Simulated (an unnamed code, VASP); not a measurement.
## Zr3Ag: VASP beside the unnamed code

```xyz
4
Lattice="4.5660 0.0000 0.0000 0.0000 4.5660 0.0000 0.0000 0.0000 4.0259" Properties=species:S:1:pos:R:3 pbc="T T T"
Zr    2.2830    2.2830    0.0000
Zr    0.0000    2.2830    2.0129
Zr    2.2830    0.0000    2.0129
Ag    0.0000    0.0000    0.0000
```

Change from the starting cell: zz strain of +1 %.

Alike in both runs: task single point; functional LDA; k mesh 7 × 7 × 8; occupations fermi-dirac, width 0.05 eV; no spin polarisation.

|  | VASP | unnamed code |
| --- | --- | --- |
| version | VASP 6.6.1 | unnamed code |
| potentials or method | VASP PAW LDA potentials, release 64 (Zr_sv, Ag), cutoff 520 eV | all-electron LAPW, scalar-relativistic |

|  | VASP | unnamed code | unnamed code less VASP |
| --- | --- | --- | --- |
| pressure (GPa) | -5.7 | -5.9 | -0.13 |
| traceless stress, the component that is largest in VASP (GPa) | 1.79 | 1.80 | +0.015 |

LDA's correlation is that of Perdew and Zunger in VASP and of Perdew and Wang (1992) in the unnamed code. The unnamed code ran all-electron here, and VASP with PAW potentials.

Cost of the runs:

- unnamed code: 46 s of wall time on 1 thread of an Intel Xeon 6975P-C (Granite Rapids), started by `dft run input.yaml --threads 1 --pin off --max-ram 4096MiB --backend cpu --events-out ev --progress --plain --runs-dir out`.

Each run was timed once on a host shared with other jobs, which can slow it. A run may also have computed things that aren't shown. The unnamed code was a development build.
